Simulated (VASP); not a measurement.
# Lu (Fd-3m) in VASP: relaxation of cell and atoms with LDA

Aim: the relaxation of cell and atoms of Lu with LDA.

Program: VASP 6.6.1. These are calculated values, not measurements. Logs are shortened: lines on timing, memory, paths and dates and some standing lists are left out, and cuts for length are marked.

## Step 1: The cell of the first run

The structure is cubic, space group Fd-3m (No. 227). The conventional cell has a = 4.597 Å, b = 4.597 Å, c = 4.597 Å, α = 90.00°, β = 90.00°, γ = 90.00°. Lu (site symmetry -43m) has 4 Lu at 1.99 Å within 2.6 Å.

This isn't the form of Lu at room conditions, which is hcp.

## Step 2: Relaxation of cell and atoms, LDA, target pressure 250 GPa, at which the enthalpy is minimised

Contents of INCAR:

```
PREC = Accurate ; ENCUT = 600
EDIFF = 1E-6 ; ISMEAR = -1
SIGMA = 0.08 ; LREAL = False
LASPH = True ; NELM = 100
ALGO = Normal ; ISIF = 3
LWAVE = False ; LCHARG = False
GGA = CA ; IBRION = 2
NSW = 32 ; EDIFFG = -0.005
PSTRESS = 2500.0
```

Contents of KPOINTS:

```
regular mesh
0
Gamma
  14 14 14
```

Contents of POSCAR:

```
Lu
1.0
    0.0000000000      2.2986845670      2.2986845670
    2.2986845670      0.0000000000      2.2986845670
    2.2986845670      2.2986845670      0.0000000000
Lu
2
Direct
   -0.1250000000     -0.1250000000     -0.1250000000
    0.1250000000      0.1250000000      0.1250000000
```

Potentials or basis: VASP PAW PBE potentials, release 64 (Lu).

Run with:

```bash
$ cat potpaw_PBE.64/Lu/POTCAR > POTCAR
$ mpirun -np 1 vasp_std > vasp.out
```

OUTCAR:

```text
PREC = Accurate
   ENCUT = 600
   EDIFF = 1E-6
   ISMEAR = -1
   LREAL = False
   LASPH = True
   NELM = 100
   ISIF = 3
   GGA = CA
   IBRION = 2
   NSW = 32
   EDIFFG = -0.005
   PSTRESS = 2500.0

 ion  position               nearest neighbor table
   1  0.875  0.875  0.875-   2 1.99   2 1.99   2 1.99   2 1.99
   2  0.125  0.125  0.125-   1 1.99   1 1.99   1 1.99   1 1.99

  LATTYP: Found a face centered cubic cell.
 ALAT       =     4.5973691340

  Lattice vectors:

 A1 = (   0.0000000000,   2.2986845670,   2.2986845670)
 A2 = (   2.2986845670,   0.0000000000,   2.2986845670)
 A3 = (   2.2986845670,   2.2986845670,   0.0000000000)

Analysis of symmetry for initial positions (statically):
=====================================================================
 Subroutine PRICEL returns:
 Original cell was already a primitive cell.

 Routine SETGRP: Setting up the symmetry group for a
 face centered cubic supercell.

 Subroutine GETGRP returns: Found 48 space group operations
 (whereof 12 operations were pure point group operations)
 out of a pool of 48 trial point group operations.

The static configuration has the point symmetry D_3d.
 The point group associated with its full space group is O_h .

Analysis of symmetry for dynamics (positions and initial velocities):
=====================================================================
 Subroutine PRICEL returns:
 Original cell was already a primitive cell.

 Routine SETGRP: Setting up the symmetry group for a
 face centered cubic supercell.

 Subroutine GETGRP returns: Found 48 space group operations
 (whereof 12 operations were pure point group operations)
 out of a pool of 48 trial point group operations.

The dynamic configuration has the point symmetry D_3d.
 The point group associated with its full space group is O_h .

 Subroutine INISYM returns: Found 48 space group operations
 (whereof 12 operations are pure point group operations),
 and found     1 'primitive' translations

----------------------------------------------------------------------------------------

                                     Primitive cell

  volume of cell :      24.2923

  direct lattice vectors                    reciprocal lattice vectors
     0.000000000  2.298684567  2.298684567    -0.217515708  0.217515708  0.217515708
     2.298684567  0.000000000  2.298684567     0.217515708 -0.217515708  0.217515708
     2.298684567  2.298684567  0.000000000     0.217515708  0.217515708 -0.217515708

  length of vectors
     3.250830890  3.250830890  3.250830890     0.376748257  0.376748257  0.376748257

  position of ions in fractional coordinates (direct lattice)
     0.875000000  0.875000000  0.875000000
     0.125000000  0.125000000  0.125000000

  ion indices of the primitive-cell ions
   primitive index   ion index
                 1           1
                 2           2

----------------------------------------------------------------------------------------

 KPOINTS: regular mesh

Automatic generation of k-mesh.
 Grid dimensions read from file:
 generate k-points for:   14   14   14

 Generating k-lattice:

  Cartesian coordinates                     Fractional coordinates (reciprocal lattice)
    -0.015536836  0.015536836  0.015536836     0.071428571  0.000000000  0.000000000
     0.015536836 -0.015536836  0.015536836     0.000000000  0.071428571  0.000000000
     0.015536836  0.015536836 -0.015536836     0.000000000  0.000000000  0.071428571

  Length of vectors
     0.026910590  0.026910590  0.026910590

  Shift w.r.t. Gamma in fractional coordinates (k-lattice)
     0.000000000  0.000000000  0.000000000

 Subroutine IBZKPT returns following result:
 ===========================================

 Found    104 irreducible k-points:

 Following reciprocal coordinates:
            Coordinates               Weight
  0.000000  0.000000  0.000000      1.000000
  0.071429  0.000000  0.000000      8.000000
  0.142857  0.000000  0.000000      8.000000
  0.214286  0.000000  0.000000      8.000000
  0.285714  0.000000  0.000000      8.000000
  0.357143  0.000000  0.000000      8.000000
[... 16 lines left out ...]
  0.214286  0.142857  0.000000     24.000000
  0.285714  0.142857  0.000000     24.000000
 [... further k-points ...]
   k-points           NKPTS =    104   k-points in BZ     NKDIM =    104   number of bands    NBANDS=     30
   number of dos      NEDOS =    301   number of ions     NIONS =      2
   total plane-waves  NPLWV =  21952
   dimension x,y,z NGX =    28 NGY =   28 NGZ =   28
   dimension x,y,z NGXF=    56 NGYF=   56 NGZF=   56
   ions per type =               2
   NGX,Y,Z   is equivalent  to a cutoff of  14.32, 14.32, 14.32 a.u.
   NGXF,Y,Z  is equivalent  to a cutoff of  28.64, 28.64, 28.64 a.u.
 SYSTEM =  unknown system
   PREC   = accura    normal or accurate (medium, high low for compatibility)
   ISTART =      0    job   : 0-new  1-cont  2-samecut
   ICHARG =      2    charge: 1-file 2-atom 10-const
   ISPIN  =      1    spin polarized calculation?
   LNONCOLLINEAR =      F non collinear calculations
   LSORBIT =      F    spin-orbit coupling
   LASPH  =      T    aspherical Exc in radial PAW
   ENCUT  =  600.0 eV  44.10 Ry    6.64 a.u.   6.49  6.49  6.49*2*pi/ulx,y,z
   NELM   =    100;   NELMIN=  2; NELMDL= -5     # of ELM steps
   EDIFF  = 0.1E-05   stopping-criterion for ELM
   LREAL  =      F    real-space projection
   EDIFFG = -.5E-02   stopping-criterion for IOM
   NSW    =     32    number of steps for IOM
   IBRION =      2    ionic relax: 0-MD 1-quasi-New 2-CG
   NFREE  =      1    steps in history (QN), initial steepest desc. (CG)
   ISIF   =      3    stress and relaxation
   ISYM   =      2    0-nonsym 1-usesym 2-fastsym
   POTIM  = 0.5000    time-step for ionic-motion
   TEBEG  =    0.0;   TEEND  =   0.0 temperature during run
   PSTRESS= 2500.0 pullay stress
   NELECT =      50.0000    total number of electrons
   NUPDOWN=      -1.0000    fix difference up-down
   EMIN   =  10.00;   EMAX   =-10.00  energy-range for DOS
   EFERMI =   0.00;   METHOD = LEGACY
   ISMEAR =    -1;   SIGMA  =   0.08  broadening in eV -4-tet -1-fermi 0-gaus
   EFERMI_NEDOS =   21; number of points for ismear=-14 and -15
   IALGO  =     38    algorithm
   IMIX   =      4    mixing-type and parameters
     AMIX     =   0.40;   BMIX     =  1.00
     AMIX_MAG =   1.60;   BMIX_MAG =  1.00
  volume/ion in A,a.u.               =      12.15        81.97
  Fermi-wavevector in a.u.,A,eV,Ry     =   2.082454  3.935268 59.003235  4.336615
  Thomas-Fermi vector in A             =   3.077100
   LORBIT       =      0    0 simple, 1 ext, 2 COOP (PROOUT), +10 PAW based schemes
   GGA     = CA    functional components
   LHFCALC =     F    Hartree Fock is set to
   AEXX    =    0.0000 exact exchange contribution
   IVDW    =     0    specifies the selected vdW correction
   LEPSILON=     F    determine dielectric tensor
   LRPA    =     F    only Hartree local field effects (RPA)
 conjugate gradient relaxation of ions
 non-spin polarized calculation
  energy-cutoff  :      600.00
  volume of cell :       24.29
 maximum number of plane-waves:       869
 NGX is ok and might be reduce to    28

--------------------------------------- Ionic step        1  -------------------------------------------

 number of electron      50.0000003 magnetization

 Free energy of the ion-electron system (eV)
  ---------------------------------------------------
  ext. energy  EPLUGINS =         0.00000000
  ---------------------------------------------------
  free energy    TOTEN  =         7.06856923 eV

  energy without entropy =        7.07972909  energy(sigma->0) =        7.07414916

------------------------ aborting loop because EDIFF is reached ----------------------------------------

  FORCE on cell =-STRESS in cart. coord.  units (eV):
  Direction    XX          YY          ZZ          XY          YZ          ZX
  --------------------------------------------------------------------------------------
  -------------------------------------------------------------------------------------
  Total       47.9703967     47.9703967     47.9703967      0.0000000      0.0000000     -0.0000000
  in kB     3163.8490655   3163.8490655   3163.8490655      0.0000000      0.0000000     -0.0000000
  external PRESSURE =     663.8490655 kB  Pullay stress =    2500.0000000 kB
[... 93 lines left out ...]
  FREE ENERGIE OF THE ION-ELECTRON SYSTEM (eV)
  ---------------------------------------------------
  free  energy   TOTEN  =         3.7196857219 eV

  energy  without entropy=        3.7337973230  energy(sigma->0) =        3.72674152

  enthalpy is  TOTEN    =        44.7822854415 eV   P V=       41.0625997196

[... ionic steps 4 to 19 ...]

--------------------------------------- Ionic step       20  -------------------------------------------

 number of electron      50.0000009 magnetization

------------------------ aborting loop because EDIFF is reached ----------------------------------------

  FORCE on cell =-STRESS in cart. coord.  units (eV):
  Direction    XX          YY          ZZ          XY          YZ          ZX
  --------------------------------------------------------------------------------------
  -------------------------------------------------------------------------------------
  Total       39.9531794     39.9531794     39.9531794      0.0000000      0.0000000      0.0000000
  in kB     2500.8445183   2500.8445183   2500.8445183      0.0000000      0.0000000      0.0000000
  external PRESSURE =       0.8445183 kB  Pullay stress =    2500.0000000 kB
[... 61 lines left out ...]
  enthalpy is  TOTEN    =        44.7141806879 eV   P V=       39.9399904132

--------------------------------------- Ionic step       22  -------------------------------------------

 number of electron      50.0000009 magnetization

 Free energy of the ion-electron system (eV)
  ---------------------------------------------------
  ext. energy  EPLUGINS =         0.00000000
  ---------------------------------------------------
  free energy    TOTEN  =         4.77580333 eV

  energy without entropy =        4.78839089  energy(sigma->0) =        4.78209711

 E-fermi :   6.2326     XC(G=0): -15.6409

 val. band max:        6.1689143893   @ k =   0.5000   0.3571   0.0714
 cond. band min:       6.2721747812   @ k =   0.5000   0.0000   0.0000
 fundamental gap:      0.1032603919
 Fermi energy:         6.2325961835

 k-point     1 :       0.0000    0.0000    0.0000
  band No.  band energies     occupation
      1     -53.7342      2.00000
      2     -48.3659      2.00000
      3     -25.2444      2.00000
      4     -25.2444      2.00000
      5     -25.2444      2.00000
      6     -19.9547      2.00000
[... 781 lines left out ...]
     29      11.3494      0.00000
     30      12.1986      0.00000

 [... further k-points ...]
[... 5 lines left out ...]
  --------------------------------------------------------------------------------------
  -------------------------------------------------------------------------------------
  Total       39.9344719     39.9344719     39.9344719      0.0000000     -0.0000000     -0.0000000
  in kB     2499.7555037   2499.7555037   2499.7555037      0.0000000     -0.0000000     -0.0000000
  external PRESSURE =      -0.2444963 kB  Pullay stress =    2500.0000000 kB
[... 17 lines left out ...]
  FREE ENERGIE OF THE ION-ELECTRON SYSTEM (eV)
  ---------------------------------------------------
  free  energy   TOTEN  =         4.7758033272 eV

  energy  without entropy=        4.7883908885  energy(sigma->0) =        4.78209711

  enthalpy is  TOTEN    =        44.7141811146 eV   P V=       39.9383777874

 reached required accuracy - stopping structural energy minimisation
```

It took 16 min on 1 thread of Intel Xeon Platinum 8488C (Sapphire Rapids), shared host; peak memory 0.23 GiB.

Results:

```yaml
Free_energy: 4.7758 eV
Relaxed_volume: 12.80 Å³/atom
Relaxed_cell: a = 3.308 Å, b = 3.308 Å, c = 3.308 Å, α = 60.00°, β = 60.00°, γ = 60.00°
Space_group_after_relaxing_to_0.1_Å: Fd-3m (No. 227)
Energy_change_on_relaxing_the_run_minimises_the_enthalpy: -1146.4 meV/atom
Ionic_steps: 22
Pressure_after_relaxing: 250.0 GPa
Band_gap_on_the_k_mesh: zero (bands 25 and 26 overlap by 1.97 eV)
```

The path:
```tsv
step	energy change (eV)	largest force (eV/Å)	pressure (GPa)	volume (Å³)
1	0.0000	0.0000	316.38	24.29
2	-12.1829	0.0000	18.07	46.63
3	-3.3489	0.0000	221.50	26.32
4	-2.3958	0.0000	247.41	25.66
5	-2.3019	0.0000	249.92	25.60
6	-2.2603	0.0000	250.99	25.57
7	-2.2661	0.0000	250.80	25.58
8	-2.2835	0.0000	250.37	25.59
9	-2.2839	0.0000	250.10	25.59
10	-2.2841	0.0000	250.24	25.59
11	-2.2844	0.0000	250.23	25.59
12	-2.2850	0.0000	250.14	25.59
13	-2.2862	0.0000	250.31	25.59
14	-2.2885	0.0000	250.35	25.59
15	-2.2933	0.0000	250.43	25.60
16	-2.3029	0.0000	249.75	25.60
17	-2.2994	0.0000	249.63	25.60
18	-2.2963	0.0000	249.72	25.60
19	-2.2948	0.0000	249.87	25.60
20	-2.2941	0.0000	250.08	25.60
21	-2.2944	0.0000	249.76	25.60
22	-2.2928	0.0000	249.98	25.60
```

Final structure:
```
Lu
1.0
     0.00000    2.33907    2.33907
     2.33907    0.00000    2.33907
     2.33907    2.33907    0.00000
Lu
2
Direct
  0.87500 0.87500 0.87500
  0.12500 0.12500 0.12500
```

Caveat: the cell is relaxed towards a set pressure, so the run minimises the enthalpy, not the energy; atoms lie so close that the PAW spheres overlap strongly, which falsifies energies and pressures; the PAW data sets were made with another functional, which shifts forces and pressure a little; spin-orbit coupling is left out, which moves the levels of the heavy elements.

The gap in the log of VASP goes by the Fermi energy; the results here count the filled bands.